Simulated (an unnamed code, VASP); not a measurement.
**As2CO3: VASP beside the unnamed code**

File INCAR:

```
PREC     = Accurate       # precision mode
ENCUT    = 600            # plane-wave cutoff, eV
EDIFF    = 1E-7           # SCF threshold, eV
ISMEAR   = 0              # smearing method
SIGMA    = 0.1            # smearing width, eV
LREAL    = False          # projectors in reciprocal space
LASPH    = True           # aspherical terms in the spheres
NELM     = 100            # most SCF steps
ALGO     = Normal         # electronic algorithm
ISIF     = 3              # what is computed and relaxed
LWAVE    = False          # write WAVECAR
LCHARG   = False          # write CHGCAR
GGA      = PE             # functional
IBRION   = 2              # ionic algorithm
NSW      = 100            # ionic steps
EDIFFG   = -0.01          # ionic threshold
```

KPOINTS

```
regular mesh
0
Gamma
  12 12 14
```

POSCAR

```
As2CO3
1.0
    5.6009766166      0.0000000000      0.0000000000
   -2.8004883083      4.8505880360      0.0000000000
    0.0000000000      0.0000000000      2.8712011887
As C O
2 1 3
Direct
    0.3333333333      0.6666666667      0.0000000000
    0.6666666667      0.3333333333      0.0000000000
    0.0000000000      0.0000000000      0.0000000000
    0.5000000000      0.0000000000      0.5000000000
    0.0000000000      0.5000000000      0.5000000000
    0.5000000000      0.5000000000      0.5000000000
```

Input for the unnamed code:

```yaml
crystal:
  lattice:
    - [5.6009766166, 0.0, 0.0]
    - [-2.8004883083, 4.850588036, 0.0]
    - [0.0, 0.0, 2.8712011887]
  atoms:
    - { symbol: As, position: [0.3333333333, 0.6666666667, 0.0] }
    - { symbol: As, position: [0.6666666667, 0.3333333333, 0.0] }
    - { symbol: C, position: [0.0, 0.0, 0.0] }
    - { symbol: O, position: [0.5, 0.0, 0.5] }
    - { symbol: O, position: [0.0, 0.5, 0.5] }
    - { symbol: O, position: [0.5, 0.5, 0.5] }
basis:
  ecutwfc: 420
kpoints:
  mp_grid: { grid: [12, 12, 14] }
hamiltonian:
  xc: pbe
scf:
  occupations: { method: gaussian, width: 0.1 }
output:
  forces: true
  stress: true
  eigenvalues: true
relax:
  adjacent_minimum: "off"
  f_tol: 0.01
  max_steps: 80
  cell: { stress_tol: 0.05 }
```

Change from the starting cell: species swapped into the LaAl2Pt3 type (P6/mmm, No. 191).

Alike in both runs: task relaxation of cell and atoms; functional PBE; k mesh 12 × 12 × 14; occupations gaussian, width 0.1 eV; no spin polarisation.

|  | VASP | unnamed code |
| --- | --- | --- |
| version | VASP 6.6.1 | unnamed code |
| potentials or method | VASP PAW PBE potentials, release 64 (As, C, O) | scalar-relativistic, plane waves, PAW |
| plane-wave cutoff (eV) | 600 | 420 |
| valence electrons in the cell | 32 | 52 |

The unnamed code gave:

```
gap on the k mesh at the Fermi level, each at its own relaxed structure (eV)  : none
relaxed volume (Å³/atom)                                                      : 13.00
relaxed length of the cell vector where the two differ most in proportion (Å) : 5.599
```

**Question.** Estimate VASP's values.

**Answer.** gap on the k mesh at the Fermi level, each at its own relaxed structure (eV): none; relaxed volume (Å³/atom): 12.97; relaxed length of the cell vector where the two differ most in proportion (Å): 5.594.

A gap of «none» marks a metal or a gap that the smearing closes. VASP's potentials hold 32 valence electrons a cell and the unnamed code's 52, so a difference there can come from the potentials and not from the codes.

How long it took:

- unnamed code: 122 s of wall time on 1 thread of an Arm Neoverse N1, started by `dft run input.yaml --threads 1 --pin off --max-ram 2560MiB --backend cpu --events-out ev --progress --plain --runs-dir out`.

Each time is that of a single run on a shared host, so it is rough. The unnamed code's time covers its whole relaxation, of 3 steps. The unnamed code was a development build. These times show the scale of the cost.
